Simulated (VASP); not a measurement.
A run of VASP 6.6.1 is set up as follows.

The input INCAR:

```
SYSTEM = Cu3B
PREC = Accurate
ENCUT = 600
EDIFF = 1E-7
ISMEAR = 0
SIGMA = 0.2
LREAL = .FALSE.
LASPH = .TRUE.
NELM = 120
ALGO = Normal
ISIF = 3
LWAVE = .FALSE.
LCHARG = .FALSE.
GGA = PE
IBRION = 2
NSW = 36
EDIFFG = -0.08
GGA_COMPAT = .FALSE.
NELMIN = 4
```

Contents of KPOINTS:

```
regular mesh
0
G
  9 9 3
  0 0 0
```

Contents of POSCAR:

```
Cu3B
1.0
    2.4462265200      0.0000000000      0.0000000000
   -1.2231132600      2.1184943100      0.0000000000
    0.0000000000      0.0000000000      7.5905875100
Cu B
3 1
Direct
    0.6666666700      0.3333333300      0.5000000000
    0.3333333300      0.6666666700      0.2419234500
    0.3333333300      0.6666666700      0.7580765500
    0.6666666700      0.3333333300      0.0000000000
```

Potentials or basis: VASP PAW PBE potentials, release 64 (Cu, B).

Launch:

```sh
$ cat potpaw_PBE.64/Cu/POTCAR potpaw_PBE.64/B/POTCAR > POTCAR
$ mpirun -np 1 vasp_std > vasp.out
```

(1) Predict the relaxed cell.

(2) Estimate the space group after relaxing (to 0.1 Å).

Results:

(1) a = 2.583 Å, b = 2.583 Å, c = 7.359 Å, α = 90.00°, β = 90.00°, γ = 120.00°.

(2) P-6m2 (No. 187).

Cost: the PBE cell relaxation behind this (4 atoms in its input) took 2.5 min of wall time on one MPI rank of Intel Xeon 8481C. The host was shared, so the time is rough.
